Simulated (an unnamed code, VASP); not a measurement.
**CsPbCl3 in VASP and in the unnamed code**

POSCAR

```
CsPbCl3
1.0
    5.6758069162      0.0000000000      0.0000000000
    0.0000000000      5.6758069162      0.0000000000
    0.0000000000      0.0000000000      5.5622907778
Cs Pb Cl
1 1 3
Direct
    0.0000000000      0.0000000000      0.0000000000
    0.5000000000      0.5000000000      0.5000000000
    0.0000000000      0.5000000000      0.5000000000
    0.5000000000      0.0000000000      0.5000000000
    0.5000000000      0.5000000000      0.0000000000
```

File INCAR.step1:

```
SYSTEM = CsPbCl3
ALGO = Normal ; EDIFF = 1E-4
ENCUT = 520 ; GGA = PE
ISMEAR = 0 ; LASPH = .True.
LCHARG = .False. ; LREAL = .False.
LWAVE = .True. ; NBANDS = 30
NELM = 80 ; PREC = Accurate
SIGMA = 0.02
```

The input INCAR.step2:

```
SYSTEM = CsPbCl3
ALGO = Normal ; EDIFF = 1E-7
ENCUT = 520 ; ISIF = 2
ISMEAR = 0 ; ISTART = 1
LASPH = .True. ; LCHARG = .False.
LMIXTAU = .True. ; LREAL = .False.
LWAVE = .False. ; METAGGA = R2SCAN
NBANDS = 30 ; NELM = 80
PREC = Accurate ; SIGMA = 0.02
```

Contents of KPOINTS:

```
k-points
0
Gamma
  6 6 6
  0 0 0
```

Input for the unnamed code:

```yaml
crystal:
  lattice:
    - [5.6758069162, 0.0, 0.0]
    - [0.0, 5.6758069162, 0.0]
    - [0.0, 0.0, 5.5622907778]
  atoms:
    - { symbol: Cs, position: [0.0, 0.0, 0.0] }
    - { symbol: Pb, position: [0.5, 0.5, 0.5] }
    - { symbol: Cl, position: [0.0, 0.5, 0.5] }
    - { symbol: Cl, position: [0.5, 0.0, 0.5] }
    - { symbol: Cl, position: [0.5, 0.5, 0.0] }
basis:
  ecutwfc: 500
kpoints:
  mp_grid: { grid: [6, 6, 6] }
  band_path: { path: [VBM, CBM], npoints: 2 }
hamiltonian:
  xc: r2scan
scf:
  occupations: { method: gaussian, width: 0.02 }
output:
  forces: true
  stress: true
  eigenvalues: true
checkpoint:
  read: start.run
  write: ck
  compress: false
  write_wavefunctions: false
  write_every: 100000
```

Alike in both runs: task single point; functional r2SCAN; k mesh 6 × 6 × 6; occupations gaussian, width 0.02 eV; no spin polarisation.

|  | VASP | unnamed code |
| --- | --- | --- |
| version | VASP 6.6.1 | unnamed code |
| potentials or method | VASP PAW PBE potentials, release 64 (Cs_sv, Pb_d, Cl) | scalar-relativistic, plane waves, PAW |
| plane-wave cutoff (eV) | 520 | 500 |
| valence electrons in the cell | 44 | 44 |

```csv
,VASP,unnamed code,unnamed code less VASP
gap on the k mesh at the Fermi level (eV),2.33,2.31,-0.016
least direct gap on the mesh (eV),2.33,2.31,-0.016
pressure (GPa),0.5,0.5,+0.03
"traceless stress, the component that is largest in VASP (GPa)",0.75,0.74,-0.003
```

VASP's potentials were made for PBE, not for r2SCAN.

Spin-orbit coupling is off throughout.

How long it took:

|  | VASP | unnamed code |
| --- | --- | --- |
| wall time | not given | 61 s |
| run on | 1 core | 1 thread |
| processor | Intel Xeon Platinum 8488C (Sapphire Rapids) | Arm Neoverse V1 |
| launch command | `mpirun -np 1 vasp_std > vasp.out` | `dft run input.yaml --threads 1 --pin off --max-ram 2560MiB --backend cpu --events-out ev --progress --plain --runs-dir out` |

Each time is that of a single run on a host shared with other jobs, which can slow it. A time includes anything else that the run computed. The unnamed code was a development build. These times show the scale of the cost.
